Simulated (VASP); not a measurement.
Here is a VASP 6.6.1 calculation.

File POSCAR:

```
CdS
1.0
    0.0000000000      2.7267765870      2.7267765870
    2.7267765870      0.0000000000      2.7267765870
    2.7267765870      2.7267765870      0.0000000000
Cd S
1 1
Direct
    0.0000000000      0.0000000000      0.0000000000
    0.5000000000      0.5000000000      0.5000000000
```

Contents of INCAR.step1:

```
SYSTEM = CdS
ALGO = Normal
EDIFF = 1E-5
ENCUT = 520
GGA = PE
ISIF = 2
ISMEAR = 0
LASPH = .True.
LCHARG = .False.
LREAL = .False.
LWAVE = .True.
NBANDS = 16
NELM = 80
PREC = Accurate
SIGMA = 0.01
```

File INCAR.step2:

```
SYSTEM = CdS
AEXX = 0.25
ALGO = Normal
EDIFF = 1E-7
ENCUT = 520
GGA = PE
ISIF = 2
ISMEAR = 0
ISTART = 1
LASPH = .True.
LCHARG = .False.
LHFCALC = .True.
LREAL = .False.
LWAVE = .False.
NBANDS = 16
NELM = 80
PREC = Accurate
PRECFOCK = Normal
SIGMA = 0.01
```

Contents of KPOINTS:

```
k-points
0
Gamma
  6 6 6
  0 0 0
```

Potentials or basis: VASP PAW PBE potentials, release 64 (Cd, S).

The run is started by

```console
$ cat potpaw_PBE.64/Cd/POTCAR potpaw_PBE.64/S/POTCAR > POTCAR
$ cp INCAR.step1 INCAR
$ mpirun -np 1 vasp_std > vasp.out
$ cp INCAR.step2 INCAR
$ mpirun -np 1 vasp_std > vasp.out
```

(1) What does it give for the band gap on the k mesh?

(2) Predict the pressure.

Answers

(1) 1.91 eV (least direct gap 3.42 eV).

(2) 0.2 GPa.

Caveat: the structure was generated, so it needn't be the stable form of CdS; the PAW data sets were made with another functional, which shifts forces and pressure a little.

Run time: the PBE0 single point behind this (2 atoms in its input) took 58 min (wall time) on one MPI rank of AMD EPYC 7R13 (Zen 3). The host was shared, so the time is rough.
